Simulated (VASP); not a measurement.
# InO5 (F-43m) in VASP: single point with PBE

Aim: the single point of InO5 with PBE.

Everything below comes from runs of VASP 6.6.1. Logs are shortened: lines on timing, memory, paths and dates and some standing lists are left out, and cuts for length are marked.

**1. The cell of the first run**

It takes space group F-43m (No. 216, cubic). Conventional cell: a = 6.153 Å, b = 6.153 Å, c = 6.153 Å, α = 90.00°, β = 90.00°, γ = 90.00°. In (site symmetry -43m) has 16 O at 2.55 to 2.66 Å within 3.4 Å. Within 2.9 Å of O (site symmetry 3m) lie 9 O at 2.17 to 2.55 Å and 3 In at 2.55 Å. Within 3.4 Å of O (site symmetry -43m) lie 12 O at 2.55 Å and 4 In at 2.66 Å.

**2. Single point, PBE, collinear spin, ferromagnetic start**

The input, POSCAR:

```
InO5
1.0
    0.0000000000      3.0765148836      3.0765148836
    3.0765148836      0.0000000000      3.0765148836
    3.0765148836      3.0765148836      0.0000000000
In O
1 5
Direct
    0.0000000000      0.0000000000      0.0000000000
    0.3755872565      0.8732382304      0.3755872565
    0.3755872565      0.3755872565      0.8732382304
    0.3755872565      0.3755872565      0.3755872565
    0.8732382304      0.3755872565      0.3755872565
    0.7500000000      0.7500000000      0.7500000000
```

The input, INCAR.step1:

```
SYSTEM = InO5
PREC = Accurate
ENCUT = 520
EDIFF = 1E-7
ISMEAR = 0
SIGMA = 0.1
LREAL = .FALSE.
LASPH = .TRUE.
NELM = 150
ALGO = Normal
ISIF = 2
LWAVE = .FALSE.
LCHARG = .TRUE.
ISPIN = 2
MAGMOM = 0 0.48 0.48 0.48 0.48 1.33
GGA = PE
NBANDS = 34
```

The input, KPOINTS.step1:

```
Automatic mesh
0
G
  10 10 10
  0 0 0
```

The input, INCAR.step2:

```
SYSTEM = InO5
PREC = Accurate
ENCUT = 520
EDIFF = 1E-7
ISMEAR = -5
SIGMA = 0.1
LREAL = .FALSE.
LASPH = .TRUE.
NELM = 150
ALGO = Normal
ISIF = 2
LWAVE = .FALSE.
LCHARG = .FALSE.
ISPIN = 2
MAGMOM = 0 0.48 0.48 0.48 0.48 1.33
LORBIT = 11
GGA = PE
NEDOS = 2001
ICHARG = 11
```

The input, KPOINTS.step2:

```
Automatic mesh
0
G
  15 15 15
  0 0 0
```

Potentials or basis: VASP PAW PBE potentials, release 64 (In_d, O).

Started as:

```
$ cat potpaw_PBE.64/In_d/POTCAR potpaw_PBE.64/O/POTCAR > POTCAR
$ cp INCAR.step1 INCAR
$ cp KPOINTS.step1 KPOINTS
$ mpirun -np 1 vasp_std > vasp.out
$ cp INCAR.step2 INCAR
$ cp KPOINTS.step2 KPOINTS
$ mpirun -np 1 vasp_std > vasp.out
```

OUTCAR:

```text
SYSTEM = InO5
   PREC = Accurate
   ENCUT = 520
   EDIFF = 1E-7
   ISMEAR = -5
   LREAL = .FALSE.
   LASPH = .TRUE.
   NELM = 150
   ISIF = 2
   ISPIN = 2
   LORBIT = 11
   GGA = PE
   ICHARG = 11

 ion  position               nearest neighbor table
   1  0.000  0.000  0.000-   2 2.55   3 2.55   5 2.55   4 2.55   4 2.55   4 2.55   3 2.55   2 2.55
                             5 2.55   2 2.55   3 2.55   5 2.55   6 2.66   6 2.66   6 2.66   6 2.66
   2  0.376  0.873  0.376-   1 2.55   1 2.55   1 2.55
   3  0.376  0.376  0.873-   1 2.55   1 2.55   1 2.55
   4  0.376  0.376  0.376-   1 2.55   1 2.55   1 2.55
   5  0.873  0.376  0.376-   1 2.55   1 2.55   1 2.55
   6  0.750  0.750  0.750-   1 2.66   1 2.66   1 2.66   1 2.66

  LATTYP: Found a face centered cubic cell.
 ALAT       =     6.1530297672

  Lattice vectors:

 A1 = (   0.0000000000,   3.0765148836,   3.0765148836)
 A2 = (   3.0765148836,   0.0000000000,   3.0765148836)
 A3 = (   3.0765148836,   3.0765148836,   0.0000000000)

Analysis of symmetry for initial positions (statically):
=====================================================================
 Subroutine PRICEL returns:
 Original cell was already a primitive cell.

 Routine SETGRP: Setting up the symmetry group for a
 face centered cubic supercell.

 Subroutine GETGRP returns: Found 24 space group operations
 (whereof 24 operations were pure point group operations)
 out of a pool of 48 trial point group operations.

The static configuration has the point symmetry T_d .

Analysis of symmetry for dynamics (positions and initial velocities):
=====================================================================
 Subroutine PRICEL returns:
 Original cell was already a primitive cell.

 Routine SETGRP: Setting up the symmetry group for a
 face centered cubic supercell.

 Subroutine GETGRP returns: Found 24 space group operations
 (whereof 24 operations were pure point group operations)
 out of a pool of 48 trial point group operations.

The dynamic configuration has the point symmetry T_d .

Analysis of structural, dynamic, and magnetic symmetry:
=====================================================================
 Subroutine PRICEL returns:
 Original cell was already a primitive cell.

 Routine SETGRP: Setting up the symmetry group for a
 face centered cubic supercell.

 Subroutine GETGRP returns: Found 24 space group operations
 (whereof 24 operations were pure point group operations)
 out of a pool of 48 trial point group operations.

The overall configuration has the point symmetry T_d .

 Subroutine INISYM returns: Found 24 space group operations
 (whereof 24 operations are pure point group operations),
 and found     1 'primitive' translations

----------------------------------------------------------------------------------------

                                     Primitive cell

  volume of cell :      58.2381

  direct lattice vectors                    reciprocal lattice vectors
     0.000000000  3.076514884  3.076514884    -0.162521561  0.162521561  0.162521561
     3.076514884  0.000000000  3.076514884     0.162521561 -0.162521561  0.162521561
     3.076514884  3.076514884  0.000000000     0.162521561  0.162521561 -0.162521561

  length of vectors
     4.350849073  4.350849073  4.350849073     0.281495600  0.281495600  0.281495600

  position of ions in fractional coordinates (direct lattice)
     0.000000000  0.000000000  0.000000000
     0.375587256  0.873238230  0.375587256
     0.375587256  0.375587256  0.873238230
     0.375587256  0.375587256  0.375587256
     0.873238230  0.375587256  0.375587256
     0.750000000  0.750000000  0.750000000

  ion indices of the primitive-cell ions
   primitive index   ion index
                 1           1
                 2           2
                 3           3
                 4           4
                 5           5
                 6           6

----------------------------------------------------------------------------------------

 KPOINTS: Automatic mesh

Automatic generation of k-mesh.
 Grid dimensions read from file:
 generate k-points for:   15   15   15

 Generating k-lattice:

  Cartesian coordinates                     Fractional coordinates (reciprocal lattice)
    -0.010834771  0.010834771  0.010834771     0.066666667  0.000000000  0.000000000
     0.010834771 -0.010834771  0.010834771     0.000000000  0.066666667  0.000000000
     0.010834771  0.010834771 -0.010834771     0.000000000  0.000000000  0.066666667

  Length of vectors
     0.018766373  0.018766373  0.018766373

  Shift w.r.t. Gamma in fractional coordinates (k-lattice)
     0.000000000  0.000000000  0.000000000

 TETIRR: Found    484 inequivalent tetrahedra from    20250

 Subroutine IBZKPT returns following result:
 ===========================================

 Found    120 irreducible k-points:

 Following reciprocal coordinates:
            Coordinates               Weight
  0.000000  0.000000  0.000000      1.000000
  0.066667  0.000000  0.000000      8.000000
  0.133333  0.000000  0.000000      8.000000
  0.200000  0.000000  0.000000      8.000000
  0.266667  0.000000  0.000000      8.000000
  0.333333  0.000000  0.000000      8.000000
[... 16 lines left out ...]
  0.133333  0.133333  0.000000      6.000000
  0.200000  0.133333  0.000000     24.000000
 [... further k-points ...]
   k-points           NKPTS =    120   k-points in BZ     NKDIM =    120   number of bands    NBANDS=     27
   number of dos      NEDOS =   2001   number of ions     NIONS =      6
   total plane-waves  NPLWV =  32768
   dimension x,y,z NGX =    32 NGY =   32 NGZ =   32
   dimension x,y,z NGXF=    64 NGYF=   64 NGZF=   64
   ions per type =               1   5
   NGX,Y,Z   is equivalent  to a cutoff of  12.23, 12.23, 12.23 a.u.
   NGXF,Y,Z  is equivalent  to a cutoff of  24.45, 24.45, 24.45 a.u.
 SYSTEM =  InO5
   PREC   = accura    normal or accurate (medium, high low for compatibility)
   ISTART =      0    job   : 0-new  1-cont  2-samecut
   ICHARG =     11    charge: 1-file 2-atom 10-const
   ISPIN  =      2    spin polarized calculation?
   LNONCOLLINEAR =      F non collinear calculations
   LSORBIT =      F    spin-orbit coupling
   LASPH  =      T    aspherical Exc in radial PAW
   ENCUT  =  520.0 eV  38.22 Ry    6.18 a.u.   8.09  8.09  8.09*2*pi/ulx,y,z
   NELM   =    150;   NELMIN=  2; NELMDL=  0     # of ELM steps
   EDIFF  = 0.1E-06   stopping-criterion for ELM
   LREAL  =      F    real-space projection
   EDIFFG = 0.1E-05   stopping-criterion for IOM
   NSW    =      0    number of steps for IOM
   IBRION =     -1    ionic relax: 0-MD 1-quasi-New 2-CG
   NFREE  =      0    steps in history (QN), initial steepest desc. (CG)
   ISIF   =      2    stress and relaxation
   ISYM   =      2    0-nonsym 1-usesym 2-fastsym
   POTIM  = 0.5000    time-step for ionic-motion
   TEBEG  =    0.0;   TEEND  =   0.0 temperature during run
   PSTRESS=    0.0 pullay stress
   NELECT =      43.0000    total number of electrons
   NUPDOWN=      -1.0000    fix difference up-down
   EMIN   =  10.00;   EMAX   =-10.00  energy-range for DOS
   EFERMI =   0.00;   METHOD = LEGACY
   ISMEAR =    -5;   SIGMA  =   0.10  broadening in eV -4-tet -1-fermi 0-gaus
   EFERMI_NEDOS =   21; number of points for ismear=-14 and -15
   IALGO  =     38    algorithm
   IMIX   =      4    mixing-type and parameters
     AMIX     =   0.40;   BMIX     =  1.00
     AMIX_MAG =   1.60;   BMIX_MAG =  1.00
  volume/ion in A,a.u.               =       9.71        65.50
  Fermi-wavevector in a.u.,A,eV,Ry     =   1.479660  2.796152 29.788514  2.189394
  Thomas-Fermi vector in A             =   2.593790
   LORBIT       =     11    0 simple, 1 ext, 2 COOP (PROOUT), +10 PAW based schemes
   GGA     = PE    functional components
   LHFCALC =     F    Hartree Fock is set to
   AEXX    =    0.0000 exact exchange contribution
   IVDW    =     0    specifies the selected vdW correction
   LEPSILON=     F    determine dielectric tensor
   LRPA    =     F    only Hartree local field effects (RPA)
 spin polarized calculation
 Fermi weights with tetrahedron method with Bloechl corrections
  energy-cutoff  :      520.00
  volume of cell :       58.24
 maximum number of plane-waves:      1596

 number of electron      43.0000007 magnetization       2.9363588

 Free energy of the ion-electron system (eV)
  ---------------------------------------------------
  ext. energy  EPLUGINS =         0.00000000
  ---------------------------------------------------
  free energy    TOTEN  =       -20.83202499 eV

  energy without entropy =      -20.83202499  energy(sigma->0) =      -20.83202499

 E-fermi :   5.0428     XC(G=0): -11.9059

 val. band max:        5.0405552716   @ k =   0.4000   0.2000   0.0000
 cond. band min:       5.0381270603   @ k =   0.3333   0.2000   0.0000
 fundamental gap:     -0.0024282113
 Fermi energy:         5.0428214245

 spin component 1

 k-point     1 :       0.0000    0.0000    0.0000
  band No.  band energies     occupation
      1     -15.8430      1.00000
      2     -12.2004      1.00000
      3     -11.7325      1.00000
      4     -11.7325      1.00000
      5     -11.7325      1.00000
      6      -8.9016      1.00000
[... 19 lines left out ...]
     26       6.0094      0.00000
     27      13.3806      0.00000

 k-point     2 :       0.0667    0.0000    0.0000
  band No.  band energies     occupation
      1     -15.8147      1.00000
      2     -12.2225      1.00000
      3     -11.7752      1.00000
      4     -11.7382      1.00000
      5     -11.7382      1.00000
      6      -8.9046      1.00000
[... 652 lines left out ...]
 k-point    24 :       0.2000    0.1333    0.0000
  band No.  band energies     occupation
      1     -15.5916      1.00000
      2     -12.3910      1.00000
      3     -12.0905      1.00000
      4     -11.7667      1.00000
      5     -11.7562      1.00000
      6      -8.8923      1.00000
[... 19 lines left out ...]
     26       6.3614      0.00000
     27      13.1369      0.00000

 [... further k-points ...]

 spin component 2

 k-point     1 :       0.0000    0.0000    0.0000
  band No.  band energies     occupation
      1     -15.1528      1.00000
      2     -10.9752      1.00000
      3     -10.9752      1.00000
      4     -10.9752      1.00000
      5     -10.2572      1.00000
      6      -8.9259      1.00000
[... 19 lines left out ...]
     26       6.4407      0.00000
     27      13.6593      0.00000

 k-point     2 :       0.0667    0.0000    0.0000
  band No.  band energies     occupation
      1     -15.1244      1.00000
      2     -11.0371      1.00000
      3     -10.9820      1.00000
      4     -10.9820      1.00000
      5     -10.2679      1.00000
      6      -8.9281      1.00000
[... 652 lines left out ...]
 k-point    24 :       0.2000    0.1333    0.0000
  band No.  band energies     occupation
      1     -14.9004      1.00000
      2     -11.4621      1.00000
      3     -11.0222      1.00000
      4     -11.0072      1.00000
      5     -10.3726      1.00000
      6      -8.9161      1.00000
[... 19 lines left out ...]
     26       6.9361      0.00000
     27      13.3238      0.00000

 [... further k-points ...]

------------------------ aborting loop because EDIFF is reached ----------------------------------------

  FORCE on cell =-STRESS in cart. coord.  units (eV):
  Direction    XX          YY          ZZ          XY          YZ          ZX
  --------------------------------------------------------------------------------------
  -------------------------------------------------------------------------------------
  Total       -0.0354848     -0.0354848     -0.0354848     -0.0000000      0.0000000      0.0000000
  in kB       -0.9762159     -0.9762159     -0.9762159     -0.0000000      0.0000000      0.0000000
  external PRESSURE =      -0.9762159 kB  Pullay stress =       0.0000000 kB

 VOLUME and BASIS-vectors are now :
 -----------------------------------------------------------------------------
  energy-cutoff  :      520.00
  volume of cell :       58.24
      direct lattice vectors                 reciprocal lattice vectors
     0.000000000  3.076514884  3.076514884    -0.162521561  0.162521561  0.162521561
     3.076514884  0.000000000  3.076514884     0.162521561 -0.162521561  0.162521561
     3.076514884  3.076514884  0.000000000     0.162521561  0.162521561 -0.162521561

 POSITION                                       TOTAL-FORCE (eV/Angst)
 -----------------------------------------------------------------------------------
      0.00000      0.00000      0.00000        -0.000000     -0.000000     -0.000000
      3.84203      2.31100      3.84203        -0.012492      0.012492     -0.012492
      3.84203      3.84203      2.31100        -0.012492     -0.012492      0.012492
      2.31100      2.31100      2.31100         0.012492      0.012492      0.012492
      2.31100      3.84203      3.84203         0.012492     -0.012492     -0.012492
      4.61477      4.61477      4.61477        -0.000000     -0.000000     -0.000000
 -----------------------------------------------------------------------------------
    total drift:                                0.003052      0.003052      0.003051

  FREE ENERGIE OF THE ION-ELECTRON SYSTEM (eV)
  ---------------------------------------------------
  free  energy   TOTEN  =       -20.8320249913 eV

  energy  without entropy=      -20.8320249913  energy(sigma->0) =      -20.83202499

 total charge

# of ion       s       p       d       tot
------------------------------------------
    1        0.570   0.358   9.962  10.890
    2        1.649   3.042   0.000   4.691
    3        1.649   3.042   0.000   4.691
    4        1.649   3.042   0.000   4.691
    5        1.649   3.042   0.000   4.691
    6        1.621   3.109   0.000   4.730
--------------------------------------------------
tot          8.786  15.637   9.962  34.385

 magnetization (x)

# of ion       s       p       d       tot
------------------------------------------
    1       -0.061  -0.029   0.002  -0.087
    2        0.003   0.404   0.000   0.408
    3        0.003   0.404   0.000   0.408
    4        0.003   0.404   0.000   0.408
    5        0.003   0.404   0.000   0.408
    6        0.010   1.018   0.000   1.029
--------------------------------------------------
tot         -0.036   2.607   0.002   2.573
```

Run time: 2.5 min. Hardware: 1 thread of Intel Xeon 6975P-C (Granite Rapids), shared host; peak memory 0.39 GiB.

Results:

```yaml
Net_moment: 2.94 μB per cell
Site_moments: In -0.09; O +0.41, +1.03 (each value once) μB
Valence_electrons_inside_the_program's_atomic_spheres: In 10.89; O 4.69, 4.73 (each value once)
```

Caveat: spin-orbit coupling is left out, which moves the levels of the heavy elements.
